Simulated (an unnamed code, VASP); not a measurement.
# NiS4 in VASP and in the unnamed code

POSCAR

```
NiS4
1.0
   -3.7482900000      3.7482900000      3.3473750000
    3.7482900000     -3.7482900000      3.3473750000
    3.7482900000      3.7482900000     -3.3473750000
S Ni
8 2
Direct
    0.3520000000      0.7950000000      0.5570000000
    0.7950000000      0.7380000000      0.4430000000
    0.7380000000      0.7950000000      0.9430000000
    0.7950000000      0.3520000000      0.0570000000
    0.6480000000      0.2050000000      0.4430000000
    0.2050000000      0.6480000000      0.9430000000
    0.2620000000      0.2050000000      0.0570000000
    0.2050000000      0.2620000000      0.5570000000
    0.1250000000      0.8750000000      0.2500000000
    0.8750000000      0.1250000000      0.7500000000
```

File INCAR.step1:

```
  PREC = Accurate
  ENCUT = 520
  ISMEAR = 0
  SIGMA = 0.01
  LREAL = F
  LASPH = T
  NELM = 100
  NBANDS = 45
  GGA = PE
  ALGO = Normal
  EDIFF = 1E-4
  LWAVE = T
  LCHARG = F
```

Contents of INCAR.step2:

```
  PREC = Accurate
  ENCUT = 520
  EDIFF = 1E-6
  ISMEAR = 0
  SIGMA = 0.01
  LREAL = F
  LASPH = T
  NELM = 100
  ALGO = Normal
  ISIF = 2
  LWAVE = F
  LCHARG = F
  METAGGA = R2SCAN
  LMIXTAU = T
  NBANDS = 45
  ISTART = 1
```

File KPOINTS:

```
regular mesh
0
Gamma
  4 4 4
```

Input for the unnamed code:

```yaml
crystal:
  lattice:
    - [-3.74829, 3.74829, 3.347375]
    - [3.74829, -3.74829, 3.347375]
    - [3.74829, 3.74829, -3.347375]
  atoms:
    - { symbol: S, position: [0.352, 0.795, 0.557] }
    - { symbol: S, position: [0.795, 0.738, 0.443] }
    - { symbol: S, position: [0.738, 0.795, 0.943] }
    - { symbol: S, position: [0.795, 0.352, 0.057] }
    - { symbol: S, position: [0.648, 0.205, 0.443] }
    - { symbol: S, position: [0.205, 0.648, 0.943] }
    - { symbol: S, position: [0.262, 0.205, 0.057] }
    - { symbol: S, position: [0.205, 0.262, 0.557] }
    - { symbol: Ni, position: [0.125, 0.875, 0.25] }
    - { symbol: Ni, position: [0.875, 0.125, 0.75] }
  symmetry: { tolerance: 0.0003 }
kpoints:
  mp_grid: { grid: [4, 4, 4], shift: [0, 0, 0] }
magnetization:
  spin_polarized: false
scf:
  occupations: { method: gaussian, width: 0.01 }
  n_extra_bands: 2
hamiltonian:
  pseudopotentials: { kind: paw }
  xc: r2scan
basis:
  ecutwfc: 500
output:
  forces: true
  stress: true
  eigenvalues: true
accuracy: medium
```

Alike in both runs: task single point; functional r2SCAN; k mesh 4 × 4 × 4; occupations gaussian, width 0.01 eV; no spin polarisation.

|  | VASP | unnamed code |
| --- | --- | --- |
| version | VASP 6.6.1 | unnamed code |
| potentials or method | VASP PAW PBE potentials, release 64 (S, Ni) | PAW plane waves |
| plane-wave cutoff (eV) | 520 | 500 |
| valence electrons in the cell | 68 | 84 |

```csv
,VASP,unnamed code,unnamed code less VASP
gap on the k mesh at the Fermi level (eV),none,none,-
pressure (GPa),-10.4,-10.3,+0.14
"traceless stress, the component that is largest in VASP (GPa)",-6.23,-6.21,+0.016
rms of the force components (eV/Å),0.426,0.425,-0.0009
```

VASP's potentials were made for PBE, not for r2SCAN. Atom by atom the forces differ by 0.005 eV/Å (rms over components). A gap of «none» marks a metal or a gap that the smearing closes. The functional is the same, so the differences come from potentials, cutoffs and numerics. VASP's potentials hold 68 valence electrons a cell and the unnamed code's 84, so a difference there can come from the potentials and not from the codes.
